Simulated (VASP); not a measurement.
A run of VASP 6.6.1 is set up as follows.

The input POSCAR:

```
TiSe2
1.0
    3.5360000000      0.0000000000      0.0000000000
   -1.7680000000      3.0622658278      0.0000000000
    0.0000000000      0.0000000000      6.0040000000
Se Ti
2 1
Direct
    0.6666666667      0.3333333333      0.7448000000
    0.3333333333      0.6666666667      0.2552000000
    0.0000000000      0.0000000000      0.0000000000
```

INCAR.step1

```
SYSTEM = TiSe2
ALGO = Normal
EDIFF = 1E-5
ENCUT = 400
GGA = PE
GGA_COMPAT = .FALSE.
ISIF = 2
ISMEAR = -1
LASPH = .TRUE.
LCHARG = .FALSE.
LREAL = .FALSE.
LWAVE = .TRUE.
NBANDS = 19
NELM = 120
PREC = Accurate
SIGMA = 0.05
```

The input INCAR.step2:

```
SYSTEM = TiSe2
AEXX = 0.2
AGGAC = 0.81
AGGAX = 0.72
ALDAC = 0.19
ALGO = Normal
EDIFF = 1E-6
ENCUT = 400
GGA = B3
GGA_COMPAT = .FALSE.
ISIF = 2
ISMEAR = -1
ISTART = 1
LASPH = .TRUE.
LCHARG = .FALSE.
LHFCALC = .TRUE.
LREAL = .FALSE.
LWAVE = .FALSE.
NBANDS = 19
NELM = 120
PREC = Accurate
PRECFOCK = Normal
SIGMA = 0.05
```

Contents of KPOINTS:

```
k-points
0
G
  5 5 3
  0 0 0
```

Potentials or basis: VASP PAW PBE potentials, release 64 (Se, Ti_sv).

Launch:

```bash
$ cat potpaw_PBE.64/Se/POTCAR potpaw_PBE.64/Ti_sv/POTCAR > POTCAR
$ cp INCAR.step1 INCAR
$ mpirun -np 1 vasp_std > vasp.out
$ cp INCAR.step2 INCAR
$ mpirun -np 1 vasp_std > vasp.out
```

(1) What does it give for the pressure?

(2) Estimate the band gap on the k mesh.

(3) Predict the largest force.

## Answers

(1) 4.0 GPa.

(2) zero (band 12 reaches 5.40 eV, above the bottom of band 13 at 5.23 eV).

(3) 0.152 eV/Å.

Caveat: the k points lie up to 0.41 Å⁻¹ apart; the PAW data sets were made with another functional, which shifts forces and pressure a little; this functional lacks dispersion, which binds the layers, so the pressure and a relaxed spacing across them are unreliable.

Time and hardware: the B3LYP single point behind this (3 atoms in its input) took 10 min (wall time) on one MPI rank of Intel Xeon 6975P-C (Granite Rapids). The host was shared with other jobs, which can slow a run.
